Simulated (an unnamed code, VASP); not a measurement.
## Cu: VASP beside the unnamed code

```xyz
1
Lattice="0.0000 1.8136 1.8136 1.8136 0.0000 1.8136 1.8136 1.8136 0.0000" Properties=species:S:1:pos:R:3 pbc="T T T"
Cu    0.0000    0.0000    0.0000
```

Alike in both runs: task relaxation of cell and atoms; functional PBE; k mesh 20 × 20 × 20; occupations gaussian, width 0.1 eV; no spin polarisation.

|  | VASP | unnamed code |
| --- | --- | --- |
| version | VASP 6.6.1 | unnamed code |
| potentials or method | VASP PAW PBE potentials, release 64 (Cu) | scalar-relativistic, plane waves, PAW |
| plane-wave cutoff (eV) | 600 | 420 |
| valence electrons in the cell | 11 | 19 |

```csv
,VASP,unnamed code,unnamed code less VASP
"gap on the k mesh at the Fermi level, each at its own relaxed structure (eV)",none,none,-
relaxed volume (Å³/atom),12.01,11.95,-0.058
relaxed length of the cell vector where the two differ most in proportion (Å),2.570,2.566,-0.0042
```

A gap of «none» marks a metal or a gap that the smearing closes. VASP's potentials hold 11 valence electrons a cell and the unnamed code's 19, so a difference there can come from the potentials and not from the codes.

Run times:

- unnamed code: 1.9 s of wall time on 4 threads of an Intel Xeon 6975P-C (Granite Rapids), started by `dft run input.yaml --threads 4 --pin off --max-ram 12288MiB --backend cpu --events-out ev --progress --plain --runs-dir out`.

Each time is that of a single run on a shared host, so it is rough. The unnamed code's time covers its whole relaxation, of 4 steps. The unnamed code was a development build. These times show the scale of the cost.
